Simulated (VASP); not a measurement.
ZrHg, 2 atoms in the cell. The structure is tetragonal, space group P4/mmm (No. 123). Conventional cell: a = 3.168 Å, b = 3.168 Å, c = 4.198 Å, α = 90.00°, β = 90.00°, γ = 90.00°. Zr (site symmetry 4/mmm) has 8 Hg at 3.07 Å and 4 Zr at 3.17 Å within 4.0 Å. Hg (site symmetry 4/mmm) has 8 Zr at 3.07 Å and 4 Hg at 3.17 Å within 4.0 Å. 

| Quantity | Value |
| --- | --- |
| Program | VASP 6.6.1 |
| Task | single point |
| Functional | PBEsol |
| Potentials or basis | VASP PAW PBE potentials, release 64 (Zr_sv, Hg) |
| Cutoff | 520 eV |
| k mesh | 13 × 13 × 10 |
| Occupations | fermi-dirac, width 0.03 eV |
| Spin | no spin polarisation |
| Dipole correction | no |
| Further INCAR settings | ALGO = Normal; EDIFF = 1e-06; NBANDS = 19 |

Potentials or basis: VASP PAW PBE potentials, release 64 (Zr_sv, Hg).

Run with:

```sh
$ cat potpaw_PBE.64/Zr_sv/POTCAR potpaw_PBE.64/Hg/POTCAR > POTCAR
$ mpirun -np 1 vasp_std > vasp.out
```

Hardware: 1 thread of Intel Xeon 8481C, with other jobs on the host.

Problem. Estimate the wall time of this run.

Solution. Wall time 31 s on 1 thread of Intel Xeon 8481C, on a shared host, peak memory 0.26 GiB. Counts: scf iterations 12, k points 168.
